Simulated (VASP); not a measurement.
# MgS in VASP: further runs, part 2 of 2

VASP 6.6.1. Earlier steps stand in the parts before.

### Step 3. Single point, PBEsol

This run uses another cell than the first one, of 15.90 Å³/atom.

File INCAR:

```
SYSTEM = MgS
  ALGO = Normal
  EDIFF = 1E-6
  ENCUT = 600
  GGA = PS
  GGA_COMPAT = .FALSE.
  ISIF = 2
  ISMEAR = 0
  LASPH = .TRUE.
  LCHARG = .FALSE.
  LREAL = .FALSE.
  LWAVE = .FALSE.
  NBANDS = 16
  NELM = 120
  PREC = Accurate
  SIGMA = 0.02
```

File KPOINTS:

```
k-points
0
G
  7 7 4
  0 0 0
```

File POSCAR:

```
MgS
1.0
    3.9190074001      0.0000000000      0.0000000000
   -1.9595037001      3.3939599661      0.0000000000
    0.0000000000      0.0000000000      4.7825540762
Mg S
2 2
Direct
    0.3333333333      0.6666666667     -0.0625191942
    0.6666666667      0.3333333333      0.4374808058
    0.3333333333      0.6666666667      0.4375191942
    0.6666666667      0.3333333333      0.9375191942
```

Potentials or basis: VASP PAW PBE potentials, release 64 (Mg, S).

The run is started by

```bash
cat potpaw_PBE.64/Mg/POTCAR potpaw_PBE.64/S/POTCAR > POTCAR
mpirun -np 1 vasp_std > vasp.out
```

OUTCAR:

```text
SYSTEM = MgS
   EDIFF = 1E-6
   ENCUT = 600
   GGA = PS
   ISIF = 2
   ISMEAR = 0
   LASPH = .TRUE.
   LREAL = .FALSE.
   NELM = 120
   PREC = Accurate

 ion  position               nearest neighbor table
   1  0.333  0.667  0.937-   4 2.26   4 2.26   4 2.26   3 2.39   3 2.39   2 3.29   2 3.29   2 3.29
                             2 3.29   2 3.29   2 3.29
   2  0.667  0.333  0.437-   3 2.26   3 2.26   3 2.26   4 2.39   4 2.39   1 3.29   1 3.29   1 3.29
                             1 3.29   1 3.29   1 3.29
   3  0.333  0.667  0.438-   2 2.26   2 2.26   2 2.26   1 2.39   1 2.39
   4  0.667  0.333  0.938-   1 2.26   1 2.26   1 2.26   2 2.39   2 2.39

  LATTYP: Found a hexagonal cell.
 ALAT       =     3.9190074001
 C/A-ratio  =     1.2203483147

  Lattice vectors:

 A1 = (   3.9190074001,   0.0000000000,   0.0000000000)
 A2 = (  -1.9595037001,   3.3939599661,   0.0000000000)
 A3 = (   0.0000000000,   0.0000000000,   4.7825540762)

Analysis of symmetry for initial positions (statically):
=====================================================================
 Subroutine PRICEL returns:
 Original cell was already a primitive cell.

 Routine SETGRP: Setting up the symmetry group for a
 hexagonal supercell.

 Subroutine GETGRP returns: Found 12 space group operations
 (whereof  6 operations were pure point group operations)
 out of a pool of 24 trial point group operations.

The static configuration has the point symmetry C_3v.
 The point group associated with its full space group is C_6v.

Analysis of symmetry for dynamics (positions and initial velocities):
=====================================================================
 Subroutine PRICEL returns:
 Original cell was already a primitive cell.

 Routine SETGRP: Setting up the symmetry group for a
 hexagonal supercell.

 Subroutine GETGRP returns: Found 12 space group operations
 (whereof  6 operations were pure point group operations)
[... 126 lines left out ...]
     AMIX_MAG =   1.60;   BMIX_MAG =  1.00
  volume/ion in A,a.u.               =      15.90       107.32
  Fermi-wavevector in a.u.,A,eV,Ry     =   1.033397  1.952837 14.529793  1.067910
  Thomas-Fermi vector in A             =   2.167642
   LORBIT       =      0    0 simple, 1 ext, 2 COOP (PROOUT), +10 PAW based schemes
   GGA     = PS    functional components
   LHFCALC =     F    Hartree Fock is set to
   AEXX    =    0.0000 exact exchange contribution
   IVDW    =     0    specifies the selected vdW correction
   LEPSILON=     F    determine dielectric tensor
   LRPA    =     F    only Hartree local field effects (RPA)
 non-spin polarized calculation
 Gauss-broadening in eV      SIGMA  =   0.02
  energy-cutoff  :      600.00
  volume of cell :       63.61
 maximum number of plane-waves:      2149
 NGX is ok and might be reduce to    32

 number of electron      16.0000000 magnetization

 Free energy of the ion-electron system (eV)
  ---------------------------------------------------
  ext. energy  EPLUGINS =         0.00000000
  ---------------------------------------------------
  free energy    TOTEN  =       -16.36056773 eV

  energy without entropy =      -16.36056773  energy(sigma->0) =      -16.36056773

 E-fermi :   5.0526     XC(G=0): -10.0319

 val. band max:        4.8854392520   @ k =   0.0000   0.0000   0.0000
 cond. band min:       7.9130189795   @ k =   0.4286   0.0000   0.0000
 fundamental gap:      3.0275797275
 Fermi energy:         5.0526272056

 k-point     1 :       0.0000    0.0000    0.0000
  band No.  band energies     occupation
      1      -9.1468      2.00000
      2      -6.5800      2.00000
      3      -0.5587      2.00000
      4       2.0057      2.00000
      5       2.0057      2.00000
      6       3.5715      2.00000
[... 433 lines left out ...]
      3      -0.6232      2.00000
      4      -0.6232      2.00000
      5       1.0704      2.00000
      6       1.0704      2.00000
[... 8 lines left out ...]
     15      14.3588      0.00000
     16      14.3588      0.00000

------------------------ aborting loop because EDIFF is reached ----------------------------------------

  FORCE on cell =-STRESS in cart. coord.  units (eV):
  Direction    XX          YY          ZZ          XY          YZ          ZX
  --------------------------------------------------------------------------------------
  -------------------------------------------------------------------------------------
  Total       12.0130465     12.0130465     11.9558611     -0.0000000      0.0000000      0.0000000
  in kB      302.5666481    302.5666481    301.1263474     -0.0000000      0.0000000      0.0000000
  external PRESSURE =     302.0865479 kB  Pullay stress =       0.0000000 kB

 VOLUME and BASIS-vectors are now :
 -----------------------------------------------------------------------------
  energy-cutoff  :      600.00
  volume of cell :       63.61
      direct lattice vectors                 reciprocal lattice vectors
     3.919007400  0.000000000  0.000000000     0.255166653  0.147320536  0.000000000
    -1.959503700  3.393959966  0.000000000     0.000000000  0.294641071  0.000000000
     0.000000000  0.000000000  4.782554076     0.000000000  0.000000000  0.209093297

 POSITION                                       TOTAL-FORCE (eV/Angst)
 -----------------------------------------------------------------------------------
     -0.00000      2.26264      4.48355         0.000000      0.000000      0.001374
      1.95950      1.13132      2.09228        -0.000000     -0.000000      0.001374
     -0.00000      2.26264      2.09246        -0.000000      0.000000     -0.001374
      1.95950      1.13132      4.48374         0.000000      0.000000     -0.001374
 -----------------------------------------------------------------------------------
    total drift:                               -0.000000      0.000000      0.000003

  FREE ENERGIE OF THE ION-ELECTRON SYSTEM (eV)
  ---------------------------------------------------
  free  energy   TOTEN  =       -16.3605677314 eV

  energy  without entropy=      -16.3605677314  energy(sigma->0) =      -16.36056773
```

OSZICAR:

```text
N       E                     dE             d eps       ncg     rms          rms(c)
DAV:   1     0.692352987171E+02    0.69235E+02   -0.69026E+03   768   0.944E+02
DAV:   2    -0.122674514958E+02   -0.81503E+02   -0.74242E+02  1120   0.156E+02
DAV:   3    -0.172961986404E+02   -0.50287E+01   -0.50096E+01  1008   0.416E+01
DAV:   4    -0.173472848320E+02   -0.51086E-01   -0.51079E-01  1016   0.504E+00
DAV:   5    -0.173481189579E+02   -0.83413E-03   -0.83412E-03  1000   0.644E-01    0.762E+00
DAV:   6    -0.164917756892E+02    0.85634E+00   -0.10817E+00   832   0.500E+00    0.578E+00
DAV:   7    -0.163619451883E+02    0.12983E+00   -0.46407E-01   960   0.334E+00    0.352E+00
DAV:   8    -0.163617010864E+02    0.24410E-03   -0.32330E-02   936   0.101E+00    0.150E+00
DAV:   9    -0.163604408795E+02    0.12602E-02   -0.22806E-03   976   0.303E-01    0.804E-02
DAV:  10    -0.163605802728E+02   -0.13939E-03   -0.38842E-04   984   0.987E-02    0.720E-02
DAV:  11    -0.163605676602E+02    0.12613E-04   -0.48290E-05   928   0.351E-02    0.224E-02
DAV:  12    -0.163605677314E+02   -0.71157E-07   -0.45845E-06  1008   0.118E-02
   1 F= -.16360568E+02 E0= -.16360568E+02  d E =-.258169E-34
```

It took 20 s on 1 thread of Intel Xeon 8481C, shared host; peak memory 0.2 GiB.

What came out:

* Free energy: -16.3606 eV
* Pressure: 30.2 GPa
* Band gap on the k mesh: 3.03 eV (least direct gap 3.40 eV)

Levels at points of the mesh, in eV from the valence-band top:
| k point | band 4 | band 5 | band 6 | band 7 | band 8 | band 9 | band 10 | band 11 | band 12 | band 13 |
| --- | --- | --- | --- | --- | --- | --- | --- | --- | --- | --- |
| (0.00, 0.00, 0.00) | -2.88 | -2.88 | -1.31 | -1.31 | 0.00 | 3.40 | 4.05 | 6.03 | 6.03 | 7.34 |
| (0.00, 0.00, 0.50) | -3.06 | -2.15 | -2.15 | -2.15 | -2.15 | 5.17 | 5.17 | 5.73 | 5.73 | 5.73 |

Caveat: the cell stands under pressure; the PAW data sets were made with another functional, which shifts forces and pressure a little. A k mesh can miss the band edges.

### Step 4. Single point, PBEsol

This run uses another cell than the first one, of 17.67 Å³/atom.

File INCAR:

```
SYSTEM = MgS
PREC     = Accurate       ! precision mode
ENCUT    = 600            ! plane-wave cutoff, eV
EDIFF    = 1E-6           ! SCF threshold, eV
ISMEAR   = 0              ! smearing method
SIGMA    = 0.02           ! smearing width, eV
LREAL    = .FALSE.        ! projectors in reciprocal space
LASPH    = .TRUE.         ! aspherical terms in the spheres
NELM     = 120            ! most SCF steps
ALGO     = Normal         ! electronic algorithm
ISIF     = 2              ! what is computed and relaxed
LWAVE    = .FALSE.        ! write WAVECAR
LCHARG   = .FALSE.        ! write CHGCAR
GGA      = PS             ! functional
NBANDS   = 16             ! bands
GGA_COMPAT= .FALSE.
```

File KPOINTS:

```
regular mesh
0
G
  7 7 4
  0 0 0
```

File POSCAR:

```
MgS
1.0
    4.0584388142      0.0000000000      0.0000000000
   -2.0292194071      3.5147111128      0.0000000000
    0.0000000000      0.0000000000      4.9561300633
Mg S
2 2
Direct
    0.3333333333      0.6666666667     -0.0624584765
    0.6666666667      0.3333333333      0.4375415235
    0.3333333333      0.6666666667      0.4374584765
    0.6666666667      0.3333333333      0.9374584765
```

Potentials or basis: VASP PAW PBE potentials, release 64 (Mg, S).

The run is started by

```bash
cat potpaw_PBE.64/Mg/POTCAR potpaw_PBE.64/S/POTCAR > POTCAR
mpirun -np 1 vasp_std > vasp.out
```

OUTCAR:

```text
SYSTEM = MgS
   PREC = Accurate
   ENCUT = 600
   EDIFF = 1E-6
   ISMEAR = 0
   LREAL = .FALSE.
   LASPH = .TRUE.
   NELM = 120
   ISIF = 2
   GGA = PS

 ion  position               nearest neighbor table
   1  0.333  0.667  0.938-   4 2.34   4 2.34   4 2.34   3 2.48   3 2.48   2 3.41   2 3.41   2 3.41
                             2 3.41   2 3.41   2 3.41
   2  0.667  0.333  0.438-   3 2.34   3 2.34   3 2.34   4 2.48   4 2.48   1 3.41   1 3.41   1 3.41
                             1 3.41   1 3.41   1 3.41
   3  0.333  0.667  0.437-   2 2.34   2 2.34   2 2.34   1 2.48   1 2.48
   4  0.667  0.333  0.937-   1 2.34   1 2.34   1 2.34   2 2.48   2 2.48

  LATTYP: Found a hexagonal cell.
 ALAT       =     4.0584388142
 C/A-ratio  =     1.2211912733

  Lattice vectors:

 A1 = (   4.0584388142,   0.0000000000,   0.0000000000)
 A2 = (  -2.0292194071,   3.5147111128,   0.0000000000)
 A3 = (   0.0000000000,   0.0000000000,   4.9561300633)

Analysis of symmetry for initial positions (statically):
=====================================================================
 Subroutine PRICEL returns:
 Original cell was already a primitive cell.

 Routine SETGRP: Setting up the symmetry group for a
[... 177 lines left out ...]
 fundamental gap:      3.1789026172
 Fermi energy:         3.9353552354

 k-point     1 :       0.0000    0.0000    0.0000
  band No.  band energies     occupation
      1      -9.4937      2.00000
      2      -7.3674      2.00000
      3      -0.9847      2.00000
      4       1.2971      2.00000
      5       1.2971      2.00000
      6       2.7136      2.00000
[... 433 lines left out ...]
      3      -1.1074      2.00000
      4      -1.1074      2.00000
      5       0.5107      2.00000
      6       0.5107      2.00000
[... 8 lines left out ...]
     15      13.0787      0.00000
     16      13.0787      0.00000

------------------------ aborting loop because EDIFF is reached ----------------------------------------

  FORCE on cell =-STRESS in cart. coord.  units (eV):
  Direction    XX          YY          ZZ          XY          YZ          ZX
  --------------------------------------------------------------------------------------
  -------------------------------------------------------------------------------------
  Total        6.6433477      6.6433477      6.6044470      0.0000000      0.0000000     -0.0000000
  in kB      150.5588309    150.5588309    149.6772194      0.0000000      0.0000000     -0.0000000
  external PRESSURE =     150.2649604 kB  Pullay stress =       0.0000000 kB

 VOLUME and BASIS-vectors are now :
 -----------------------------------------------------------------------------
  energy-cutoff  :      600.00
  volume of cell :       70.70
      direct lattice vectors                 reciprocal lattice vectors
     4.058438814  0.000000000  0.000000000     0.246400167  0.142259203  0.000000000
    -2.029219407  3.514711113  0.000000000     0.000000000  0.284518405  0.000000000
     0.000000000  0.000000000  4.956130063     0.000000000  0.000000000  0.201770330

 POSITION                                       TOTAL-FORCE (eV/Angst)
 -----------------------------------------------------------------------------------
     -0.00000      2.34314      4.64658        -0.000000     -0.000000     -0.001988
      2.02922      1.17157      2.16851        -0.000000      0.000000     -0.001988
     -0.00000      2.34314      2.16810        -0.000000     -0.000000      0.001988
      2.02922      1.17157      4.64617         0.000000     -0.000000      0.001988
 -----------------------------------------------------------------------------------
    total drift:                               -0.000000      0.000000      0.000004

  FREE ENERGIE OF THE ION-ELECTRON SYSTEM (eV)
  ---------------------------------------------------
  free  energy   TOTEN  =       -17.3348421463 eV

  energy  without entropy=      -17.3348421463  energy(sigma->0) =      -17.33484215
```

Run time: 28 s. Hardware: 1 thread of Intel Xeon 8481C, shared host; peak memory 0.2 GiB.

What came out:

```yaml
Free_energy: -17.3348 eV
Pressure: 15.0 GPa
Band_gap_on_the_k_mesh: 3.18 eV (least direct gap 3.25 eV)
```

Stress tensor (GPa, compression positive):
```
15.06  0.00  0.00
 0.00 15.06  0.00
 0.00  0.00 14.97
```

Levels at points of the mesh, in eV from the valence-band top:
| k point | band 5 | band 6 | band 7 | band 8 | band 9 | band 10 | band 11 | band 12 |
| --- | --- | --- | --- | --- | --- | --- | --- | --- |
| (0.00, 0.00, 0.00) | -2.53 | -1.11 | -1.11 | 0.00 | 3.25 | 3.63 | 6.01 | 6.01 |
| (0.00, 0.00, 0.50) | -1.87 | -1.87 | -1.87 | -1.87 | 4.99 | 4.99 | 5.82 | 5.82 |

Caveat: the cell stands under pressure; the PAW data sets were made with another functional, which shifts forces and pressure a little. A k mesh can miss the band edges.

### Step 5. The runs side by side

```tsv
cell	gap on the mesh (eV)	pressure (GPa)
a = 3.818, b = 3.818, c = 4.658 Å, angles 90.0, 90.0, 120.0°, 4 atoms	2.88	45.5
a = 3.919, b = 3.919, c = 4.783 Å, angles 90.0, 90.0, 120.0°, 4 atoms	3.03	30.2
a = 4.058, b = 4.058, c = 4.956 Å, angles 90.0, 90.0, 120.0°, 4 atoms	3.18	15.0
```

Alike in all rows: task single point; level PBEsol; potentials or basis VASP PAW PBE potentials, release 64 (Mg, S); no spin polarisation; k mesh 7 × 7 × 4; cutoff (eV) 600; smearing gaussian 0.02 eV.

Caveats: the cell stands under pressure; the PAW data sets were made with another functional, which shifts forces and pressure a little.

Total energies depend on the potentials used, so only differences within one code and one set of settings carry meaning.
